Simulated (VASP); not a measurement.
# RuBrF: single point with r2SCAN

RuBrF, a slab with vacuum:

```
Ru F Br
1.0
     3.54554    0.00000    0.00000
    -1.77277    3.07052    0.00000
     0.00000    0.00000   29.30885
Ru F Br
1 1 1
Direct
  0.00000 0.00000 0.31008
  0.33333 0.66667 0.34366
  0.66667 0.33333 0.26749
```

```yaml
Program: VASP 6.6.1
Task: single point
Functional: r2SCAN
Potentials_or_basis: VASP PAW PBE potentials, release 64 (Ru_pv, F, Br)
Cutoff: 520 eV
k_mesh: 12 × 12 × 1
Occupations: gaussian, width 0.01 eV
Spin: no spin polarisation
Dipole_correction: yes
Further_INCAR_settings: ALGO = Normal; EDIFF = 1e-06; NBANDS = 21
```

```yaml
Largest_force: 0.033 eV/Å
Band_gap_on_the_k_mesh: 1.49 eV, indirect (least direct gap 1.68 eV)
```

Forces on the atoms (eV/Å):
```
Ru   0.000  0.000  0.008
F    0.000  0.000  0.025
Br   0.000  0.000 -0.033
```

Levels at points of the mesh, in eV from the valence-band top:
| k point | band 12 | band 13 | band 14 | band 15 | band 16 | band 17 |
| --- | --- | --- | --- | --- | --- | --- |
| (0.00, 0.00, 0.00) | -1.00 | -1.00 | 0.00 | 2.52 | 2.52 | 3.85 |
| (0.50, 0.00, 0.00) | -0.88 | -0.30 | -0.20 | 1.89 | 2.38 | 6.08 |

Wall time 16 min on 1 thread of Intel(R) Xeon(R) Platinum 8259CL CPU @ 2.50GHz (Skylake/Cascade Lake) (shared host), peak memory 0.54 GiB.

Caveat: the PAW data sets were made with another functional, which shifts forces and pressure a little.
